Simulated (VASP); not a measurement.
# RaTe (P6_3/mmc) in VASP: single point with PBEsol

Aim: the single point of RaTe with PBEsol.

Everything below comes from runs of VASP 6.6.1. Logs are shortened: lines on timing, memory, paths and dates and some standing lists are left out, and cuts for length are marked.

### Step 1. The cell of the first run

Symmetry: P6_3/mmc, No. 194, hexagonal system. The conventional cell has a = 4.942 Å, b = 4.942 Å, c = 8.686 Å, α = 90.00°, β = 90.00°, γ = 120.00°. Ra (site symmetry -3m) has 6 Te at 3.59 Å and 2 Ra at 4.34 Å within 4.7 Å. Within 4.7 Å of Te (site symmetry -6m2) lie 6 Ra at 3.59 Å.

### Step 2. Single point, PBEsol

POSCAR

```
RaTe
1.0
    4.9423840069      0.0000000000      0.0000000000
   -2.4711920035      4.2802301052      0.0000000000
    0.0000000000      0.0000000000      8.6858000714
Ra Te
2 2
Direct
    0.0000000000      0.0000000000      0.0000000000
    0.0000000000      0.0000000000      0.5000000000
    0.3333333333      0.6666666667      0.2500000000
    0.6666666667      0.3333333333      0.7500000000
```

INCAR.step1

```
  ALGO = Normal
  EDIFF = 1E-6
  ENCUT = 520
  GGA = PS
  ISIF = 2
  ISMEAR = 0
  LASPH = T
  LCHARG = T
  LREAL = F
  LWAVE = F
  NBANDS = 24
  NELM = 100
  PREC = Accurate
  SIGMA = 0.05
```

KPOINTS.step1

```
k-points
0
Gamma
  6 6 4
```

INCAR.step2

```
  ALGO = Normal
  EDIFF = 1E-6
  ENCUT = 520
  GGA = PS
  ICHARG = 11
  ISIF = 2
  ISMEAR = -5
  LASPH = T
  LCHARG = F
  LORBIT = 11
  LREAL = F
  LWAVE = F
  NBANDS = 24
  NEDOS = 2001
  NELM = 100
  PREC = Accurate
  SIGMA = 0.05
```

KPOINTS.step2

```
k-points
0
Gamma
  9 9 6
```

Potentials or basis: VASP PAW PBE potentials, release 64 (Ra_sv, Te).

Launch:

```sh
cat potpaw_PBE.64/Ra_sv/POTCAR potpaw_PBE.64/Te/POTCAR > POTCAR
cp INCAR.step1 INCAR
cp KPOINTS.step1 KPOINTS
mpirun -np 1 vasp_std > vasp.out
cp INCAR.step2 INCAR
cp KPOINTS.step2 KPOINTS
mpirun -np 1 vasp_std > vasp.out
```

OUTCAR:

```text
EDIFF = 1E-6
   ENCUT = 520
   GGA = PS
   ICHARG = 11
   ISIF = 2
   ISMEAR = -5
   LASPH = T
   LORBIT = 11
   LREAL = F
   NELM = 100
   PREC = Accurate

 ion  position               nearest neighbor table
   1  0.000  0.000  0.000-   3 3.59   4 3.59   3 3.59   4 3.59   4 3.59   3 3.59
   2  0.000  0.000  0.500-   3 3.59   4 3.59   3 3.59   4 3.59   4 3.59   3 3.59
   3  0.333  0.667  0.250-   1 3.59   2 3.59   1 3.59   2 3.59   1 3.59   2 3.59
   4  0.667  0.333  0.750-   1 3.59   2 3.59   1 3.59   2 3.59   1 3.59   2 3.59

  LATTYP: Found a hexagonal cell.
 ALAT       =     4.9423840069
 C/A-ratio  =     1.7574110104

  Lattice vectors:

 A1 = (   4.9423840069,   0.0000000000,   0.0000000000)
 A2 = (  -2.4711920035,   4.2802301052,   0.0000000000)
 A3 = (   0.0000000000,   0.0000000000,   8.6858000714)

Analysis of symmetry for initial positions (statically):
=====================================================================
 Subroutine PRICEL returns:
 Original cell was already a primitive cell.

 Routine SETGRP: Setting up the symmetry group for a
 hexagonal supercell.

 Subroutine GETGRP returns: Found 24 space group operations
 (whereof 12 operations were pure point group operations)
 out of a pool of 24 trial point group operations.

The static configuration has the point symmetry D_3d.
 The point group associated with its full space group is D_6h.

Analysis of symmetry for dynamics (positions and initial velocities):
=====================================================================
 Subroutine PRICEL returns:
 Original cell was already a primitive cell.

 Routine SETGRP: Setting up the symmetry group for a
 hexagonal supercell.

 Subroutine GETGRP returns: Found 24 space group operations
 (whereof 12 operations were pure point group operations)
 out of a pool of 24 trial point group operations.

The dynamic configuration has the point symmetry D_3d.
 The point group associated with its full space group is D_6h.

 Subroutine INISYM returns: Found 24 space group operations
 (whereof 12 operations are pure point group operations),
 and found     1 'primitive' translations

----------------------------------------------------------------------------------------

                                     Primitive cell

  volume of cell :     183.7441

  direct lattice vectors                    reciprocal lattice vectors
     4.942384007  0.000000000  0.000000000     0.202331506  0.116816150  0.000000000
    -2.471192004  4.280230105  0.000000000     0.000000000  0.233632299  0.000000000
     0.000000000  0.000000000  8.685800071     0.000000000  0.000000000  0.115130442

  length of vectors
     4.942384007  4.942384007  8.685800071     0.233632299  0.233632299  0.115130442

  position of ions in fractional coordinates (direct lattice)
     0.000000000  0.000000000  0.000000000
     0.000000000  0.000000000  0.500000000
     0.333333333  0.666666667  0.250000000
     0.666666667  0.333333333  0.750000000

  ion indices of the primitive-cell ions
   primitive index   ion index
                 1           1
                 2           2
                 3           3
                 4           4

----------------------------------------------------------------------------------------

 KPOINTS: k-points

Automatic generation of k-mesh.
 Grid dimensions read from file:
 generate k-points for:    9    9    6

 Generating k-lattice:

  Cartesian coordinates                     Fractional coordinates (reciprocal lattice)
     0.022481278  0.012979572  0.000000000     0.111111111  0.000000000  0.000000000
     0.000000000  0.025959144  0.000000000     0.000000000  0.111111111  0.000000000
     0.000000000  0.000000000  0.019188407     0.000000000  0.000000000  0.166666667

  Length of vectors
     0.025959144  0.025959144  0.019188407

  Shift w.r.t. Gamma in fractional coordinates (k-lattice)
     0.000000000  0.000000000  0.000000000

 TETIRR: Found    492 inequivalent tetrahedra from     2916

 Subroutine IBZKPT returns following result:
 ===========================================

 Found     48 irreducible k-points:

 Following reciprocal coordinates:
            Coordinates               Weight
  0.000000  0.000000  0.000000      1.000000
  0.111111 -0.000000  0.000000      6.000000
  0.222222 -0.000000  0.000000      6.000000
  0.333333  0.000000  0.000000      6.000000
  0.444444 -0.000000  0.000000      6.000000
  0.111111  0.111111  0.000000      6.000000
[... 16 lines left out ...]
  0.333333  0.222222  0.166667     24.000000
  0.333333  0.333333  0.166667      4.000000
 [... further k-points ...]
   k-points           NKPTS =     48   k-points in BZ     NKDIM =     48   number of bands    NBANDS=     24
   number of dos      NEDOS =   2001   number of ions     NIONS =      4
   total plane-waves  NPLWV = 112000
   dimension x,y,z NGX =    40 NGY =   40 NGZ =   70
   dimension x,y,z NGXF=    80 NGYF=   80 NGZF=  140
   ions per type =               2   2
   NGX,Y,Z   is equivalent  to a cutoff of  13.45, 13.45, 13.40 a.u.
   NGXF,Y,Z  is equivalent  to a cutoff of  26.91, 26.91, 26.80 a.u.
 SYSTEM =  unknown system
   PREC   = accura    normal or accurate (medium, high low for compatibility)
   ISTART =      0    job   : 0-new  1-cont  2-samecut
   ICHARG =     11    charge: 1-file 2-atom 10-const
   ISPIN  =      1    spin polarized calculation?
   LNONCOLLINEAR =      F non collinear calculations
   LSORBIT =      F    spin-orbit coupling
   LASPH  =      T    aspherical Exc in radial PAW
   ENCUT  =  520.0 eV  38.22 Ry    6.18 a.u.   9.19  9.19 16.15*2*pi/ulx,y,z
   NELM   =    100;   NELMIN=  2; NELMDL=  0     # of ELM steps
   EDIFF  = 0.1E-05   stopping-criterion for ELM
   LREAL  =      F    real-space projection
   EDIFFG = 0.1E-04   stopping-criterion for IOM
   NSW    =      0    number of steps for IOM
   IBRION =     -1    ionic relax: 0-MD 1-quasi-New 2-CG
   NFREE  =      0    steps in history (QN), initial steepest desc. (CG)
   ISIF   =      2    stress and relaxation
   ISYM   =      2    0-nonsym 1-usesym 2-fastsym
   POTIM  = 0.5000    time-step for ionic-motion
   TEBEG  =    0.0;   TEEND  =   0.0 temperature during run
   PSTRESS=    0.0 pullay stress
   NELECT =      32.0000    total number of electrons
   NUPDOWN=      -1.0000    fix difference up-down
   EMIN   =  10.00;   EMAX   =-10.00  energy-range for DOS
   EFERMI =   0.00;   METHOD = LEGACY
   ISMEAR =    -5;   SIGMA  =   0.05  broadening in eV -4-tet -1-fermi 0-gaus
   EFERMI_NEDOS =   21; number of points for ismear=-14 and -15
   IALGO  =     38    algorithm
   IMIX   =      4    mixing-type and parameters
     AMIX     =   0.40;   BMIX     =  1.00
     AMIX_MAG =   1.60;   BMIX_MAG =  1.00
  volume/ion in A,a.u.               =      45.94       309.99
  Fermi-wavevector in a.u.,A,eV,Ry     =   0.914226  1.727637 11.371880  0.835810
  Thomas-Fermi vector in A             =   2.038829
   LORBIT       =     11    0 simple, 1 ext, 2 COOP (PROOUT), +10 PAW based schemes
   GGA     = PS    functional components
   LHFCALC =     F    Hartree Fock is set to
   AEXX    =    0.0000 exact exchange contribution
   IVDW    =     0    specifies the selected vdW correction
   LEPSILON=     F    determine dielectric tensor
   LRPA    =     F    only Hartree local field effects (RPA)
 non-spin polarized calculation
 Fermi weights with tetrahedron method with Bloechl corrections
  energy-cutoff  :      520.00
  volume of cell :      183.74
 maximum number of plane-waves:      4983
 NGX is ok and might be reduce to    40

 number of electron      31.9999996 magnetization

 Free energy of the ion-electron system (eV)
  ---------------------------------------------------
  ext. energy  EPLUGINS =         0.00000000
  ---------------------------------------------------
  free energy    TOTEN  =       -16.53853979 eV

  energy without entropy =      -16.53853979  energy(sigma->0) =      -16.53853979

 E-fermi :   2.7641     XC(G=0):  -8.4270

 val. band max:        2.7516190282   @ k =   0.0000   0.0000   0.0000
 cond. band min:       4.6039140696   @ k =   0.4444  -0.0000   0.0000
 fundamental gap:      1.8522950414
 Fermi energy:         2.7640850177

 k-point     1 :       0.0000    0.0000    0.0000
  band No.  band energies     occupation
      1     -26.2005      2.00000
      2     -26.1801      2.00000
      3      -8.7698      2.00000
      4      -7.8959      2.00000
      5      -7.8959      2.00000
      6      -7.8167      2.00000
[... 16 lines left out ...]
     23       6.8440      0.00000
     24       8.8355      0.00000

 k-point     2 :       0.1111   -0.0000    0.0000
  band No.  band energies     occupation
      1     -26.1996      2.00000
      2     -26.1793      2.00000
      3      -8.7313      2.00000
      4      -8.0132      2.00000
      5      -7.9055      2.00000
      6      -7.8533      2.00000
[... 16 lines left out ...]
     23       7.4735      0.00000
     24       8.4402      0.00000

 k-point     3 :       0.2222   -0.0000    0.0000
  band No.  band energies     occupation
      1     -26.1973      2.00000
      2     -26.1772      2.00000
      3      -8.6302      2.00000
      4      -8.2310      2.00000
      5      -7.9430      2.00000
      6      -7.9296      2.00000
[... 16 lines left out ...]
     23       7.9463      0.00000
     24       8.1721      0.00000
[... 514 lines left out ...]
 k-point    23 :       0.3333    0.2222    0.1667
  band No.  band energies     occupation
      1     -26.1909      2.00000
      2     -26.1739      2.00000
      3      -8.4552      2.00000
      4      -8.2957      2.00000
      5      -8.1771      2.00000
      6      -8.0683      2.00000
[... 16 lines left out ...]
     23       8.3445      0.00000
     24       8.7018      0.00000

 k-point    24 :       0.3333    0.3333    0.1667
  band No.  band energies     occupation
      1     -26.1904      2.00000
      2     -26.1735      2.00000
      3      -8.3405      2.00000
      4      -8.3405      2.00000
      5      -8.2648      2.00000
      6      -8.0309      2.00000
[... 16 lines left out ...]
     23       8.7345      0.00000
     24       8.7361      0.00000

 [... further k-points ...]

------------------------ aborting loop because EDIFF is reached ----------------------------------------

  FORCE on cell =-STRESS in cart. coord.  units (eV):
  Direction    XX          YY          ZZ          XY          YZ          ZX
  --------------------------------------------------------------------------------------
  -------------------------------------------------------------------------------------
  Total       -0.0361422     -0.0361422      0.0312101      0.0000000      0.0000000      0.0000000
  in kB       -0.3151459     -0.3151459      0.2721397      0.0000000      0.0000000      0.0000000
  external PRESSURE =      -0.1193840 kB  Pullay stress =       0.0000000 kB

 VOLUME and BASIS-vectors are now :
 -----------------------------------------------------------------------------
  energy-cutoff  :      520.00
  volume of cell :      183.74
      direct lattice vectors                 reciprocal lattice vectors
     4.942384007  0.000000000  0.000000000     0.202331506  0.116816150  0.000000000
    -2.471192004  4.280230105  0.000000000     0.000000000  0.233632299  0.000000000
     0.000000000  0.000000000  8.685800071     0.000000000  0.000000000  0.115130442

 POSITION                                       TOTAL-FORCE (eV/Angst)
 -----------------------------------------------------------------------------------
      0.00000      0.00000      0.00000        -0.000000     -0.000000     -0.000000
      0.00000      0.00000      4.34290        -0.000000     -0.000000     -0.000000
     -0.00000      2.85349      2.17145         0.000000     -0.000000      0.000000
      2.47119      1.42674      6.51435         0.000000      0.000000      0.000000
 -----------------------------------------------------------------------------------
    total drift:                                0.000000     -0.000000     -0.000000

  FREE ENERGIE OF THE ION-ELECTRON SYSTEM (eV)
  ---------------------------------------------------
  free  energy   TOTEN  =       -16.5385397852 eV

  energy  without entropy=      -16.5385397852  energy(sigma->0) =      -16.53853979

 total charge

# of ion       s       p       d       f       tot
--------------------------------------------------
    1        1.982   5.261   0.174   0.026   7.443
    2        1.982   5.261   0.174   0.026   7.443
    3        1.344   2.110   0.004   0.000   3.458
    4        1.344   2.110   0.004   0.000   3.458
--------------------------------------------------
tot          6.653  14.741   0.355   0.053  21.802
```

Run time: 2.4 min. Hardware: 1 thread of AMD EPYC 9R45 (Zen 5), shared host; peak memory 0.42 GiB.

Results:

| Item | Value |
| --- | --- |
| Valence electrons inside the program's atomic spheres | Ra 7.44; Te 3.46 |

Caveat: the PAW data sets were made with another functional, which shifts forces and pressure a little; spin-orbit coupling is left out, which moves the levels of the heavy elements.
